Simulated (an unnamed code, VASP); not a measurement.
Two plane-wave programs on MoS2

File INCAR:

```
PREC     = Accurate       # precision mode
ENCUT    = 520            # plane-wave cutoff, eV
EDIFF    = 1E-7           # SCF threshold, eV
ISMEAR   = 1              # smearing method
SIGMA    = 0.171          # smearing width, eV
LREAL    = False          # projectors in reciprocal space
LASPH    = True           # aspherical terms in the spheres
NELM     = 100            # most SCF steps
ALGO     = Normal         # electronic algorithm
ISIF     = 2              # what is computed and relaxed
LWAVE    = False          # write WAVECAR
LCHARG   = True           # write CHGCAR
GGA      = PS             # functional
LELF     = True           # ELF
LVHAR    = True         
NBANDS   = 35             # bands
```

Contents of KPOINTS:

```
regular mesh
0
Gamma
  12 12 2
```

POSCAR

```
MoS2
1.0
    3.0788000000      0.0000000000      0.0000000000
   -1.5394000000      2.6663190132      0.0000000000
    0.0000000000      0.0000000000     13.1988000000
Mo S
2 4
Direct
    0.3333333333      0.6666666667      0.2500000000
    0.6666666667      0.3333333333      0.7500000000
    0.3333333333      0.6666666667      0.6259932117
    0.6666666667      0.3333333333      0.1259932117
    0.3333333333      0.6666666667      0.8740067883
    0.6666666667      0.3333333333      0.3740067883
```

Input for the unnamed code:

```yaml
crystal:
  lattice:
    - [3.0788, 0.0, 0.0]
    - [-1.5394, 2.6663190132, 0.0]
    - [0.0, 0.0, 13.1988]
  atoms:
    - { symbol: Mo, position: [0.3333333333, 0.6666666667, 0.25] }
    - { symbol: Mo, position: [0.6666666667, 0.3333333333, 0.75] }
    - { symbol: S, position: [0.3333333333, 0.6666666667, 0.6259932117] }
    - { symbol: S, position: [0.6666666667, 0.3333333333, 0.1259932117] }
    - { symbol: S, position: [0.3333333333, 0.6666666667, 0.8740067883] }
    - { symbol: S, position: [0.6666666667, 0.3333333333, 0.3740067883] }
basis:
  ecutwfc: 420
kpoints:
  mp_grid: { grid: [12, 12, 2] }
hamiltonian:
  xc: pbesol
scf:
  occupations: { method: cold, width: 0.2 }
output:
  forces: true
  stress: true
  eigenvalues: true
```

Alike in both runs: task single point; functional PBEsol; k mesh 12 × 12 × 2; no spin polarisation.

|  | VASP | unnamed code |
| --- | --- | --- |
| version | VASP 6.6.1 | unnamed code |
| potentials or method | VASP PAW PBE potentials, release 64 (Mo_sv, S) | scalar-relativistic, plane waves, PAW |
| plane-wave cutoff (eV) | 520 | 420 |
| occupations | methfessel-paxton of order 1, width 0.171 eV | cold, width 0.2 eV |
| valence electrons in the cell | 52 | 52 |

```tsv
	VASP	unnamed code	unnamed code less VASP
gap on the k mesh at the Fermi level (eV)	1.20	1.20	-0.003
least direct gap on the mesh (eV)	2.04	2.03	-0.006
pressure (GPa)	-1.8	-1.8	0.00
traceless stress, the component that is largest in VASP (GPa)	-8.27	-8.23	+0.034
rms of the force components (eV/Å)	0.468	0.469	+0.0008
```

VASP's potentials were made for PBE, not for PBEsol. Atom by atom the forces differ by 0.001 eV/Å (rms over components).

Time and hardware:

|  | unnamed code | VASP |
| --- | --- | --- |
| wall time | 2.8 s | not given |
| run on | 2 threads | 1 core |
| processor | AMD EPYC 7R43 (Zen 3) | Intel Xeon Platinum 8488C (Sapphire Rapids) |
| launch command | `dft run input.yaml --threads 2 --pin off --max-ram 4096MiB --backend cpu --events-out ev --progress --plain --runs-dir out` | `mpirun -np 1 vasp_std > vasp.out` |

Each run was timed once on a shared host, so it is rough. A time includes anything else that the run computed. The unnamed code was a development build. These times show the scale of the cost.
